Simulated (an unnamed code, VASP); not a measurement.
# Two plane-wave programs on W

File INCAR:

```
SYSTEM = W
ALGO = Fast
EDIFF = 1E-6
ENCUT = 520
GGA = PE
ISIF = 2
ISMEAR = 0
LASPH = .TRUE.
LCHARG = .FALSE.
LREAL = .FALSE.
LWAVE = .FALSE.
NBANDS = 13
NELM = 60
PREC = Accurate
SIGMA = 0.15
```

Contents of KPOINTS:

```
k-points
0
G
  22 22 22
  0 0 0
```

File POSCAR:

```
W
1.0
   -1.2132258147      1.6834534087      1.6834534087
    1.6834534087     -1.2132258147      1.6834534087
    1.6834534087      1.6834534087     -1.2132258147
W
1
Direct
    0.0000000000      0.0000000000      0.0000000000
```

Input for the unnamed code:

```yaml
crystal:
  lattice:
    - [-1.2132258147, 1.6834534087, 1.6834534087]
    - [1.6834534087, -1.2132258147, 1.6834534087]
    - [1.6834534087, 1.6834534087, -1.2132258147]
  atoms:
    - { symbol: W, position: [0.0, 0.0, 0.0] }
basis:
  ecutwfc: 420
kpoints:
  mp_grid: { grid: [22, 22, 22] }
hamiltonian:
  xc: pbe
  pseudopotentials: { kind: paw, paw: { folder: soft_1 } }
scf:
  occupations: { method: gaussian, width: 0.15 }
output:
  forces: true
  stress: true
  eigenvalues: true
```

Alike in both runs: task single point; functional PBE; k mesh 22 × 22 × 22; occupations gaussian, width 0.15 eV; no spin polarisation.

```csv
,VASP,unnamed code
version,VASP 6.6.1,unnamed code
potentials or method,"VASP PAW PBE potentials, release 64 (W_sv)","scalar-relativistic, plane waves, PAW"
plane-wave cutoff (eV),520,420
valence electrons in the cell,14,14
```

VASP gave:

* gap on the k mesh at the Fermi level (eV): none
* pressure (GPa): -7.4
* traceless stress, the component that is largest in VASP (GPa): -12.62

**Question.** Which values does the unnamed code return?

**Answer.** gap on the k mesh at the Fermi level (eV): none; pressure (GPa): -7.8; traceless stress, the component that is largest in VASP (GPa): -12.56.

A gap of «none» marks a metal or a gap that the smearing closes.

Neither program's run includes spin-orbit coupling.

Cost of the runs:

- unnamed code: 8.8 s of wall time on 1 thread of an Arm Neoverse V2, started by `dft run input.yaml --threads 1 --pin off --max-ram 2048MiB --backend cpu --events-out ev --progress --plain --runs-dir out`.

Each time is that of a single run on a shared host, so it is rough. A time includes anything else that the run computed. The unnamed code was a development build.
